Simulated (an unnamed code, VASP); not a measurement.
Sb: VASP beside the unnamed code

```
CELL_PARAMETERS angstrom
4.32188 0.00000 0.00000
-2.16094 3.74285 0.00000
0.00000 0.00000 22.38239
ATOMIC_POSITIONS crystal
Sb 0.66667 0.33333 0.91778
Sb 0.33333 0.66667 0.41778
Sb 0.33333 0.66667 0.08222
Sb 0.66667 0.33333 0.58222
Sb 0.00000 0.00000 0.25000
Sb 0.00000 0.00000 0.75000
Sb 0.66667 0.33333 0.33627
Sb 0.33333 0.66667 0.83627
Sb 0.33333 0.66667 0.66373
Sb 0.66667 0.33333 0.16373
Sb 0.00000 0.00000 0.00000
Sb 0.00000 0.00000 0.50000
```

Alike in both runs: functional PBE; k mesh 12 × 12 × 2; occupations gaussian, width 0.1 eV; no spin polarisation.

The unnamed code relaxed the structure, and its values are those at the end. VASP's run is a single point on that final structure, the one shown.

|  | VASP | unnamed code |
| --- | --- | --- |
| version | VASP 6.6.1 | unnamed code |
| potentials or method | VASP PAW PBE potentials, release 64 (Sb) | scalar-relativistic, plane waves, PAW |
| plane-wave cutoff (eV) | 520 | 420 |
| valence electrons in the cell | 60 | 180 |

```csv
,VASP,unnamed code,unnamed code less VASP
gap on the k mesh at the Fermi level (eV),none,none,-
pressure (GPa),0.0,0.0,+0.03
rms of the force components (eV/Å),0.003,0.002,-0.0008
```

A gap of «none» marks a metal or a gap that the smearing closes. The functional is the same, so the differences come from potentials, cutoffs and numerics. VASP's potentials hold 60 valence electrons a cell and the unnamed code's 180, so a difference there can come from the potentials and not from the codes.

Neither program's run includes spin-orbit coupling.

Cost of the runs:

|  | VASP | unnamed code |
| --- | --- | --- |
| wall time | not given | 7.6 min |
| run on | 1 core | 1 thread |
| processor | Intel Xeon 6975P-C (Granite Rapids) | Arm Neoverse V1 |
| launch command | `mpirun -np 1 vasp_std > vasp.out` | `dft run input.yaml --threads 1 --pin off --max-ram 2560MiB --backend cpu --events-out ev --progress --plain --runs-dir out` |

Each run was timed once on a host shared with other jobs, which can slow it. The unnamed code's time covers its whole relaxation, of 4 steps. The unnamed code was a development build.
